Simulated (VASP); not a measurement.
# InP in VASP: further runs, part 2 of 2

VASP 6.6.1.

## (4) Single point, PBE

This run uses another cell than the first one, of 26.12 Å³/atom, 1.128 times its volume.

File INCAR:

```
  PREC = Accurate
  ENCUT = 500
  EDIFF = 1E-6
  ISMEAR = 0
  SIGMA = 0.01
  LREAL = F
  LASPH = T
  NELM = 120
  ALGO = Normal
  ISIF = 2
  LWAVE = F
  LCHARG = F
  GGA = PE
  NBANDS = 16
  GGA_COMPAT = F
```

File KPOINTS:

```
regular mesh
0
Gamma
  4 4 4
```

File POSCAR:

```
InP
1.0
    0.0000000000      2.9670733100      2.9670733100
    2.9670733100      0.0000000000      2.9670733100
    2.9670733100      2.9670733100      0.0000000000
In P
1 1
Direct
    0.0000000000      0.0000000000      0.0000000000
    0.2500000000      0.2500000000      0.2500000000
```

Potentials or basis: VASP PAW PBE potentials, release 64 (In_d, P).

Started as:

```console
cat potpaw_PBE.64/In_d/POTCAR potpaw_PBE.64/P/POTCAR > POTCAR
mpirun -np 1 vasp_std > vasp.out
```

OUTCAR:

```text
PREC = Accurate
   ENCUT = 500
   EDIFF = 1E-6
   ISMEAR = 0
   LREAL = F
   LASPH = T
   NELM = 120
   ISIF = 2
   GGA = PE

 ion  position               nearest neighbor table
   1  0.000  0.000  0.000-   2 2.57   2 2.57   2 2.57   2 2.57
   2  0.250  0.250  0.250-   1 2.57   1 2.57   1 2.57   1 2.57

  LATTYP: Found a face centered cubic cell.
 ALAT       =     5.9341466200

  Lattice vectors:

 A1 = (   0.0000000000,   2.9670733100,   2.9670733100)
 A2 = (   2.9670733100,   0.0000000000,   2.9670733100)
 A3 = (   2.9670733100,   2.9670733100,   0.0000000000)

Analysis of symmetry for initial positions (statically):
=====================================================================
 Subroutine PRICEL returns:
 Original cell was already a primitive cell.

 Routine SETGRP: Setting up the symmetry group for a
 face centered cubic supercell.

 Subroutine GETGRP returns: Found 24 space group operations
 (whereof 24 operations were pure point group operations)
 out of a pool of 48 trial point group operations.

The static configuration has the point symmetry T_d .

Analysis of symmetry for dynamics (positions and initial velocities):
=====================================================================
 Subroutine PRICEL returns:
 Original cell was already a primitive cell.

 Routine SETGRP: Setting up the symmetry group for a
 face centered cubic supercell.

 Subroutine GETGRP returns: Found 24 space group operations
 (whereof 24 operations were pure point group operations)
 out of a pool of 48 trial point group operations.

The dynamic configuration has the point symmetry T_d .

 Subroutine INISYM returns: Found 24 space group operations
 (whereof 24 operations are pure point group operations),
 and found     1 'primitive' translations

----------------------------------------------------------------------------------------

                                     Primitive cell
[... 92 lines left out ...]
   IMIX   =      4    mixing-type and parameters
     AMIX     =   0.40;   BMIX     =  1.00
     AMIX_MAG =   1.60;   BMIX_MAG =  1.00
  volume/ion in A,a.u.               =      26.12       176.27
  Fermi-wavevector in a.u.,A,eV,Ry     =   1.147697  2.168834 17.921720  1.317209
  Thomas-Fermi vector in A             =   2.284376
   LORBIT       =      0    0 simple, 1 ext, 2 COOP (PROOUT), +10 PAW based schemes
   GGA     = PE    functional components
   LHFCALC =     F    Hartree Fock is set to
   AEXX    =    0.0000 exact exchange contribution
   IVDW    =     0    specifies the selected vdW correction
   LEPSILON=     F    determine dielectric tensor
   LRPA    =     F    only Hartree local field effects (RPA)
 non-spin polarized calculation
 Gauss-broadening in eV      SIGMA  =   0.01
  energy-cutoff  :      500.00
  volume of cell :       52.24
 maximum number of plane-waves:      1363
 NGX is ok and might be reduce to    32
   NGX = 15   NGY = 15   NGZ = 15

 number of electron      18.0000007 magnetization

 Free energy of the ion-electron system (eV)
  ---------------------------------------------------
  ext. energy  EPLUGINS =         0.00000000
  ---------------------------------------------------
  free energy    TOTEN  =        -8.29803162 eV

  energy without entropy =       -8.29803162  energy(sigma->0) =       -8.29803162

 E-fermi :   4.9521     XC(G=0):  -9.0987

 val. band max:        4.8352965794   @ k =   0.0000   0.0000   0.0000
 cond. band min:       5.3294155183   @ k =   0.0000   0.0000   0.0000
 fundamental gap:      0.4941189390
 Fermi energy:         4.9520933398

 k-point     1 :       0.0000    0.0000    0.0000
  band No.  band energies     occupation
      1      -9.3317      2.00000
      2      -9.3317      2.00000
      3      -9.3317      2.00000
      4      -9.1996      2.00000
      5      -9.1996      2.00000
      6      -6.4387      2.00000
[... 129 lines left out ...]
      3      -9.2474      2.00000
      4      -9.2168      2.00000
      5      -9.1861      2.00000
      6      -4.1461      2.00000
[... 8 lines left out ...]
     15      15.9791      0.00000
     16      16.6844      0.00000

------------------------ aborting loop because EDIFF is reached ----------------------------------------

  FORCE on cell =-STRESS in cart. coord.  units (eV):
  Direction    XX          YY          ZZ          XY          YZ          ZX
  --------------------------------------------------------------------------------------
  -------------------------------------------------------------------------------------
  Total        0.2871082      0.2871082      0.2871082     -0.0000000      0.0000000      0.0000000
  in kB        8.8052422      8.8052422      8.8052422     -0.0000000      0.0000000      0.0000000
  external PRESSURE =       8.8052422 kB  Pullay stress =       0.0000000 kB

 VOLUME and BASIS-vectors are now :
 -----------------------------------------------------------------------------
  energy-cutoff  :      500.00
  volume of cell :       52.24
      direct lattice vectors                 reciprocal lattice vectors
     0.000000000  2.967073310  2.967073310    -0.168516227  0.168516227  0.168516227
     2.967073310  0.000000000  2.967073310     0.168516227 -0.168516227  0.168516227
     2.967073310  2.967073310  0.000000000     0.168516227  0.168516227 -0.168516227

 POSITION                                       TOTAL-FORCE (eV/Angst)
 -----------------------------------------------------------------------------------
      0.00000      0.00000      0.00000        -0.000000     -0.000000     -0.000000
      1.48354      1.48354      1.48354         0.000000      0.000000      0.000000
 -----------------------------------------------------------------------------------
    total drift:                               -0.000000     -0.000000     -0.000000

  FREE ENERGIE OF THE ION-ELECTRON SYSTEM (eV)
  ---------------------------------------------------
  free  energy   TOTEN  =        -8.2980316190 eV

  energy  without entropy=       -8.2980316190  energy(sigma->0) =       -8.29803162
```

Run time: 18 s. Hardware: 1 thread of AMD EPYC 7R13, shared host; peak memory 0.14 GiB.

Results:

* Free energy: -8.2980 eV
* Pressure: 0.9 GPa
* Band gap on the k mesh: 0.49 eV, direct

Caveat: the k points lie up to 0.46 Å⁻¹ apart; spin-orbit coupling is left out, which moves the levels of the heavy elements. PBE gaps usually lie below the measured ones, often by a third to a half.

## (5) Single point, PBE

This run uses another cell than the first one, of 26.12 Å³/atom, 1.128 times its volume.

File INCAR:

```
SYSTEM = InP
PREC = Accurate
ENCUT = 500
EDIFF = 1E-6
ISMEAR = 0
SIGMA = 0.01
LREAL = .False.
LASPH = .True.
NELM = 120
ALGO = Normal
ISIF = 2
LWAVE = .False.
LCHARG = .True.
GGA = PE
LELF = .True.
LVHAR = .True.
NBANDS = 16
GGA_COMPAT = .False.
```

File KPOINTS:

```
Automatic mesh
0
Gamma
  4 4 4
  0 0 0
```

POSCAR is that of step 4.

Potentials or basis: VASP PAW PBE potentials, release 64 (In_d, P).

Started as:

```console
cat potpaw_PBE.64/In_d/POTCAR potpaw_PBE.64/P/POTCAR > POTCAR
mpirun -np 1 vasp_std > vasp.out
```

OUTCAR:

```text
SYSTEM = InP
   PREC = Accurate
   ENCUT = 500
   EDIFF = 1E-6
   ISMEAR = 0
   LREAL = .False.
   LASPH = .True.
   NELM = 120
   ISIF = 2
   GGA = PE

 ion  position               nearest neighbor table
   1  0.000  0.000  0.000-   2 2.57   2 2.57   2 2.57   2 2.57
   2  0.250  0.250  0.250-   1 2.57   1 2.57   1 2.57   1 2.57

  LATTYP: Found a face centered cubic cell.
 ALAT       =     5.9341466200

  Lattice vectors:

 A1 = (   0.0000000000,   2.9670733100,   2.9670733100)
[... 319 lines left out ...]

------------------------ aborting loop because EDIFF is reached ----------------------------------------

  FORCE on cell =-STRESS in cart. coord.  units (eV):
  Direction    XX          YY          ZZ          XY          YZ          ZX
  --------------------------------------------------------------------------------------
  -------------------------------------------------------------------------------------
  Total        0.2871082      0.2871082      0.2871082     -0.0000000      0.0000000      0.0000000
  in kB        8.8052422      8.8052422      8.8052422     -0.0000000      0.0000000      0.0000000
  external PRESSURE =       8.8052422 kB  Pullay stress =       0.0000000 kB

 VOLUME and BASIS-vectors are now :
 -----------------------------------------------------------------------------
  energy-cutoff  :      500.00
  volume of cell :       52.24
      direct lattice vectors                 reciprocal lattice vectors
     0.000000000  2.967073310  2.967073310    -0.168516227  0.168516227  0.168516227
     2.967073310  0.000000000  2.967073310     0.168516227 -0.168516227  0.168516227
     2.967073310  2.967073310  0.000000000     0.168516227  0.168516227 -0.168516227

 POSITION                                       TOTAL-FORCE (eV/Angst)
 -----------------------------------------------------------------------------------
      0.00000      0.00000      0.00000        -0.000000     -0.000000     -0.000000
      1.48354      1.48354      1.48354         0.000000      0.000000      0.000000
 -----------------------------------------------------------------------------------
    total drift:                               -0.000000     -0.000000     -0.000000

  FREE ENERGIE OF THE ION-ELECTRON SYSTEM (eV)
  ---------------------------------------------------
  free  energy   TOTEN  =        -8.2980316190 eV

  energy  without entropy=       -8.2980316190  energy(sigma->0) =       -8.29803162
```

stdout:

```text
POSCAR found type information on POSCAR InP
 POSCAR found :  2 types and       2 ions
 scaLAPACK will be used
 LDA part: xc-table for (Slater+PW92), standard interpolation
 POSCAR, INCAR and KPOINTS ok, starting setup
 FFT: planning ... GRIDC
 FFT: planning ... GRID_SOFT
 FFT: planning ... GRID
 WAVECAR not read
 entering main loop
```

Run time: 22 s. Hardware: 1 thread of AMD EPYC 7R13, shared host; peak memory 0.14 GiB.

What came out:

- Free energy: -8.2980 eV
- Pressure: 0.9 GPa
- Band gap on the k mesh: 0.49 eV, direct

Caveat: the k points lie up to 0.46 Å⁻¹ apart; spin-orbit coupling is left out, which moves the levels of the heavy elements.

## (6) Single point, PBE

This run uses another cell than the first one, of 24.64 Å³/atom, 1.064 times its volume.

File INCAR:

```
PREC = Accurate
ENCUT = 500
EDIFF = 1E-6
ISMEAR = 0
SIGMA = 0.01
LREAL = False
LASPH = True
NELM = 120
ALGO = Normal
ISIF = 2
LWAVE = False
LCHARG = False
GGA = PE
NBANDS = 16
GGA_COMPAT = False
```

File KPOINTS:

```
regular mesh
0
Gamma
  2 2 2
```

File POSCAR:

```
InP
1.0
    0.0000000000      2.9100000000      2.9100000000
    2.9100000000      0.0000000000      2.9100000000
    2.9100000000      2.9100000000      0.0000000000
In P
1 1
Direct
    0.0000000000      0.0000000000      0.0000000000
    0.2720000000      0.2500000000      0.2360000000
```

Potentials or basis: VASP PAW PBE potentials, release 64 (In_d, P).

Started as:

```console
cat potpaw_PBE.64/In_d/POTCAR potpaw_PBE.64/P/POTCAR > POTCAR
mpirun -np 1 vasp_std > vasp.out
```

Wall time 7.1 s (1 thread of Intel Xeon Platinum 8488C (Sapphire Rapids), shared host); peak memory 0.15 GiB.

Results (log left out):

| Quantity | Value |
| --- | --- |
| Free energy | -6.4754 eV |
| Pressure | 9.4 GPa |
| Largest force | 0.805 eV/Å |
| Band gap on the k mesh | 0.61 eV, direct |

Forces in eV/Å, atoms in the order of the input:
```
In  -0.423  0.299  0.616
P    0.423 -0.299 -0.616
```

Stress tensor (GPa, compression positive):
```
 9.43 -2.06 -0.97
-2.06  9.48  1.40
-0.97  1.40  9.32
```

Levels at points of the mesh, in eV from the valence-band top:
| k point | band 5 | band 6 | band 7 | band 8 | band 9 | band 10 | band 11 | band 12 | band 13 | band 14 |
| --- | --- | --- | --- | --- | --- | --- | --- | --- | --- | --- |
| (0.00, 0.00, 0.00) | -14.63 | -11.83 | -0.30 | -0.08 | 0.00 | 0.61 | 3.63 | 3.67 | 3.84 | 8.42 |
| (0.50, 0.00, 0.00) | -14.61 | -9.93 | -6.38 | -1.23 | -1.12 | 1.40 | 4.45 | 4.63 | 6.99 | 9.31 |
| (0.00, 0.50, 0.00) | -14.61 | -10.01 | -6.14 | -1.33 | -1.00 | 1.26 | 4.20 | 4.71 | 6.92 | 9.40 |
| (0.00, 0.00, 0.50) | -14.61 | -10.05 | -6.00 | -1.31 | -1.03 | 1.18 | 4.19 | 4.60 | 6.88 | 9.46 |
| (0.50, 0.50, 0.50) | -14.61 | -10.03 | -6.06 | -1.33 | -1.01 | 1.22 | 4.18 | 4.66 | 6.90 | 9.44 |
| (0.50, 0.50, 0.00) | -14.59 | -9.29 | -6.17 | -2.66 | -2.56 | 1.36 | 2.00 | 9.25 | 9.37 | 9.57 |
| (0.00, 0.50, 0.50) | -14.59 | -9.29 | -6.18 | -2.64 | -2.57 | 1.37 | 1.98 | 9.25 | 9.40 | 9.54 |
| (0.50, 0.00, 0.50) | -14.59 | -9.29 | -6.19 | -2.61 | -2.59 | 1.38 | 1.97 | 9.25 | 9.42 | 9.52 |

Caveat: the k points lie up to 0.93 Å⁻¹ apart; spin-orbit coupling is left out, which moves the levels of the heavy elements. A hybrid or GW would open this gap; PBE tends to underestimate it.

## (7) Overview

```csv
cell,k mesh,gap on the mesh (eV),pressure (GPa)
"a = 4.031 Å, angles 60.0°, 2 atoms",4 × 4 × 4,1.15,11.0
"a = 4.196 Å, angles 60.0°, 2 atoms",4 × 4 × 4,0.49,0.9
"a = 4.115 Å, angles 60.0°, 2 atoms",2 × 2 × 2,0.61,9.4
```

Alike in all rows: task single point; level PBE; potentials or basis VASP PAW PBE potentials, release 64 (In_d, P); no spin polarisation; cutoff (eV) 500; smearing gaussian 0.01 eV.

Caveats: all runs use coarse meshes; spin-orbit coupling is left out, which moves the levels of the heavy elements.

Absolute energies hang on the potentials; compare differences alone.
